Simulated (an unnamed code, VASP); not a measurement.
**Ge: VASP beside the unnamed code**

```xyz
2
Lattice="1.4640 -2.5528 0.0000 1.4640 2.5528 0.0000 0.0000 0.0000 4.8839" Properties=species:S:1:pos:R:3 pbc="T T T"
Ge    1.4640   -0.8504    1.2210
Ge    1.4640    0.8504    3.6629
```

Alike in both runs: task single point; functional PBEsol; k mesh 20 × 20 × 12; occupations gaussian, width 0.15 eV; no spin polarisation.

|  | VASP | unnamed code |
| --- | --- | --- |
| version | VASP 6.6.1 | unnamed code |
| potentials or method | VASP PAW PBE potentials, release 64 (Ge_d) | scalar-relativistic, plane waves, PAW |
| plane-wave cutoff (eV) | 520 | 420 |
| valence electrons in the cell | 28 | 28 |

The unnamed code gave:

```
gap on the k mesh at the Fermi level (eV)                     : none
pressure (GPa)                                                : 0.4
traceless stress, the component that is largest in VASP (GPa) : 0.17
```

Q: What did VASP give for the same quantities?

A: gap on the k mesh at the Fermi level (eV): none; pressure (GPa): 0.5; traceless stress, the component that is largest in VASP (GPa): 0.17.

VASP's potentials were made for PBE, not for PBEsol. A gap of «none» marks a metal or a gap that the smearing closes. The functional is the same, so the differences come from potentials, cutoffs and numerics.

Time and hardware:

|  | VASP | unnamed code |
| --- | --- | --- |
| wall time | not given | 17 s |
| run on | 1 core | 1 thread |
| processor | Intel Xeon 8259CL | Intel Xeon at 2.7 GHz |
| launch command | `mpirun -np 1 vasp_std > vasp.out` | `dft run input.yaml --threads 1 --pin off --max-ram 2560MiB --backend cpu --events-out ev --progress --plain --runs-dir out` |

Each time is that of a single run on a host shared with other jobs, which can slow it. A time includes anything else that the run computed. The unnamed code was a development build. These times show the scale of the cost.
